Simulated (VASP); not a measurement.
# CoSi (P2_13) in VASP: a series of runs, part 2 of 2

VASP 6.6.1.

### 3 Single point, PBE

This run uses another cell than the first one, of 10.87 Å³/atom.

File INCAR:

```
SYSTEM = CoSi
PREC = Accurate ; ENCUT = 520
EDIFF = 1E-6 ; ISMEAR = 0
SIGMA = 0.05 ; LREAL = .FALSE.
LASPH = .TRUE. ; NELM = 80
ALGO = Normal ; ISIF = 2
LWAVE = .FALSE. ; LCHARG = .FALSE.
GGA = PE ; NBANDS = 36
```

File KPOINTS:

```
regular mesh
0
G
  8 8 8
  0 0 0
```

File POSCAR:

```
CoSi
1.0
    4.4307937177      0.0000000000      0.0000000000
    0.0000000000      4.4307937177      0.0000000000
    0.0000000000      0.0000000000      4.4307937177
Co Si
4 4
Direct
    0.1450289809      0.1450289809      0.1450289809
    0.3549710191      0.8549710191      0.6450289809
    0.6450289809      0.3549710191      0.8549710191
    0.8549710191      0.6450289809      0.3549710191
    0.8431659221      0.8431659221      0.8431659221
    0.6568340779      0.1568340779      0.3431659221
    0.3431659221      0.6568340779      0.1568340779
    0.1568340779      0.3431659221      0.6568340779
```

Potentials or basis: VASP PAW PBE potentials, release 64 (Co, Si).

Run with:

```console
$ cat potpaw_PBE.64/Co/POTCAR potpaw_PBE.64/Si/POTCAR > POTCAR
$ mpirun -np 1 vasp_std > vasp.out
```

OUTCAR:

```text
SYSTEM = CoSi
   PREC = Accurate
   ENCUT = 520
   EDIFF = 1E-6
   ISMEAR = 0
   LREAL = .FALSE.
   LASPH = .TRUE.
   NELM = 80
   ISIF = 2
   GGA = PE

 ion  position               nearest neighbor table
   1  0.145  0.145  0.145-   5 2.32   6 2.34   7 2.34   8 2.34   7 2.43   8 2.43   6 2.43   3 2.72
                             4 2.72   2 2.72   2 2.72   4 2.72   3 2.72
   2  0.355  0.855  0.645-   6 2.32   5 2.34   7 2.34   8 2.34   7 2.43   8 2.43   5 2.43   1 2.72
                             1 2.72   3 2.72   3 2.72   4 2.72   4 2.72
   3  0.645  0.355  0.855-   7 2.32   6 2.34   5 2.34   8 2.34   8 2.43   6 2.43   5 2.43   1 2.72
                             4 2.72   2 2.72   2 2.72   4 2.72   1 2.72
   4  0.855  0.645  0.355-   8 2.32   6 2.34   7 2.34   5 2.34   6 2.43   5 2.43   7 2.43   1 2.72
                             3 2.72   2 2.72   1 2.72   2 2.72   3 2.72
   5  0.843  0.843  0.843-   1 2.32   2 2.34   3 2.34   4 2.34   3 2.43   4 2.43   2 2.43   6 2.74
                             7 2.74   8 2.74   6 2.74   8 2.74   7 2.74
   6  0.657  0.157  0.343-   2 2.32   1 2.34   3 2.34   4 2.34   3 2.43   4 2.43   1 2.43   8 2.74
                             5 2.74   5 2.74   7 2.74   7 2.74   8 2.74
   7  0.343  0.657  0.157-   3 2.32   2 2.34   1 2.34   4 2.34   4 2.43   2 2.43   1 2.43   8 2.74
                             5 2.74   8 2.74   6 2.74   6 2.74   5 2.74
   8  0.157  0.343  0.657-   4 2.32   2 2.34   3 2.34   1 2.34   2 2.43   1 2.43   3 2.43   7 2.74
[... 1142 lines left out ...]

 [... further k-points ...]

------------------------ aborting loop because EDIFF is reached ----------------------------------------

  FORCE on cell =-STRESS in cart. coord.  units (eV):
  Direction    XX          YY          ZZ          XY          YZ          ZX
  --------------------------------------------------------------------------------------
  -------------------------------------------------------------------------------------
  Total       -0.0624187     -0.0624187     -0.0624187      0.0000000     -0.0000000      0.0000000
  in kB       -1.1496907     -1.1496907     -1.1496907      0.0000000     -0.0000000      0.0000000
  external PRESSURE =      -1.1496907 kB  Pullay stress =       0.0000000 kB

 VOLUME and BASIS-vectors are now :
 -----------------------------------------------------------------------------
  energy-cutoff  :      520.00
  volume of cell :       86.99
      direct lattice vectors                 reciprocal lattice vectors
     4.430793718  0.000000000  0.000000000     0.225693197  0.000000000  0.000000000
     0.000000000  4.430793718  0.000000000     0.000000000  0.225693197  0.000000000
     0.000000000  0.000000000  4.430793718     0.000000000  0.000000000  0.225693197

 POSITION                                       TOTAL-FORCE (eV/Angst)
 -----------------------------------------------------------------------------------
      0.64259      0.64259      0.64259         0.000994      0.000994      0.000994
      1.57280      3.78820      2.85799        -0.000994     -0.000994      0.000994
      2.85799      1.57280      3.78820         0.000994     -0.000994     -0.000994
      3.78820      2.85799      1.57280        -0.000994      0.000994     -0.000994
      3.73589      3.73589      3.73589         0.002102      0.002102      0.002102
      2.91030      0.69490      1.52050        -0.002102     -0.002102      0.002102
      1.52050      2.91030      0.69490         0.002102     -0.002102     -0.002102
      0.69490      1.52050      2.91030        -0.002102      0.002102     -0.002102
 -----------------------------------------------------------------------------------
    total drift:                               -0.000000      0.000000      0.000000

  FREE ENERGIE OF THE ION-ELECTRON SYSTEM (eV)
  ---------------------------------------------------
  free  energy   TOTEN  =       -54.7488387831 eV

  energy  without entropy=      -54.7466992598  energy(sigma->0) =      -54.74776902
```

stdout:

```text
POSCAR found type information on POSCAR CoSi
 POSCAR found :  2 types and       8 ions
 scaLAPACK will be used
 LDA part: xc-table for (Slater+PW92), standard interpolation
 POSCAR, INCAR and KPOINTS ok, starting setup
 FFT: planning ... GRIDC
 FFT: planning ... GRID_SOFT
 FFT: planning ... GRID
 WAVECAR not read
 entering main loop
```

It took 3.8 min on 1 thread of Intel Xeon 8259CL, shared host; peak memory 0.27 GiB.

What came out:

- Free energy: -54.7488 eV
- Pressure: -0.1 GPa
- Largest force: 0.004 eV/Å
- Band gap on the k mesh: zero (bands 26 and 27 overlap by 0.21 eV)

Forces in eV/Å, atoms in the order of the input:
```
Co   0.001  0.001  0.001
Co  -0.001 -0.001  0.001
Co   0.001 -0.001 -0.001
Co  -0.001  0.001 -0.001
Si   0.002  0.002  0.002
Si  -0.002 -0.002  0.002
Si   0.002 -0.002 -0.002
Si  -0.002  0.002 -0.002
```

Caveat: the run has no spin polarisation. Spin polarisation is off, so any magnetic state and its effect on volume and gap are missing.

### 4 Single point, PBE

This run uses another cell than the first one, of 10.93 Å³/atom.

File INCAR:

```
SYSTEM = CoSi
ALGO = Normal ; EDIFF = 1E-6
ENCUT = 520 ; GGA = PE
ISIF = 2 ; ISMEAR = 0
LASPH = .True. ; LCHARG = .True.
LELF = .True. ; LREAL = .False.
LVHAR = .True. ; LWAVE = .False.
NBANDS = 36 ; NELM = 80
PREC = Accurate ; SIGMA = 0.05
```

File KPOINTS:

```
k-points
0
Gamma
  8 8 8
  0 0 0
```

POSCAR: that of step 3 with these lines changed.

```diff
@@ -2,5 +2,5 @@
 1.0
-    4.4307937177      0.0000000000      0.0000000000
-    0.0000000000      4.4307937177      0.0000000000
-    0.0000000000      0.0000000000      4.4307937177
+    4.4380000000      0.0000000000      0.0000000000
+    0.0000000000      4.4380000000      0.0000000000
+    0.0000000000      0.0000000000      4.4380000000
 Co Si
```

Run with:

```console
$ cat potpaw_PBE.64/Co/POTCAR potpaw_PBE.64/Si/POTCAR > POTCAR
$ mpirun -np 1 vasp_std > vasp.out
```

Wall time 3.9 min (1 thread of Intel Xeon 8259CL, shared host); peak memory 0.27 GiB.

The run converged. Its results:

```yaml
Free_energy: -54.7471 eV
Pressure: -1.2 GPa
Largest_force: 0.009 eV/Å
Band_gap_on_the_k_mesh: zero (bands 26 and 27 overlap by 0.21 eV)
```

Forces on the atoms (eV/Å):
```
Co  -0.005 -0.005 -0.005
Co   0.005  0.005 -0.005
Co  -0.005  0.005  0.005
Co   0.005 -0.005  0.005
Si  -0.001 -0.001 -0.001
Si   0.001  0.001 -0.001
Si  -0.001  0.001  0.001
Si   0.001 -0.001  0.001
```

Levels at points of the mesh, in eV from the Fermi level:
| k point | band 23 | band 24 | band 25 | band 26 | band 27 | band 28 | band 29 | band 30 |
| --- | --- | --- | --- | --- | --- | --- | --- | --- |
| (0.00, 0.00, 0.00) | -0.77 | -0.77 | 0.00 | 0.00 | 0.00 | 2.48 | 2.48 | 2.48 |
| (0.50, 0.00, 0.00) | -0.64 | -0.64 | -0.47 | -0.47 | 1.00 | 1.00 | 1.48 | 1.48 |
| (0.50, 0.50, 0.00) | -0.99 | -0.99 | -0.03 | -0.03 | 0.58 | 0.58 | 1.99 | 1.99 |
| (0.50, 0.50, 0.50) | -1.20 | -1.20 | -0.21 | -0.21 | -0.21 | -0.21 | 5.38 | 5.38 |

Caveat: the run has no spin polarisation. Spin polarisation is off, so any magnetic state and its effect on volume and gap are missing.

### 5 The runs side by side

| cell | gap on the mesh (eV) | pressure (GPa) |
| --- | --- | --- |
| a = 4.371 Å, 8 atoms, atomic positions A | none | 9.7 |
| a = 4.431 Å, 8 atoms, atomic positions B | none | -0.1 |
| a = 4.438 Å, 8 atoms, atomic positions B | none | -1.2 |

Alike in all rows: task single point; level PBE; potentials or basis VASP PAW PBE potentials, release 64 (Co, Si); no spin polarisation; k mesh 8 × 8 × 8; cutoff (eV) 520; smearing gaussian 0.05 eV.

Caveats: the run has no spin polarisation; the cell stands under pressure (at least some runs).

Total energies depend on the potentials used, so only differences within one code and one set of settings carry meaning.
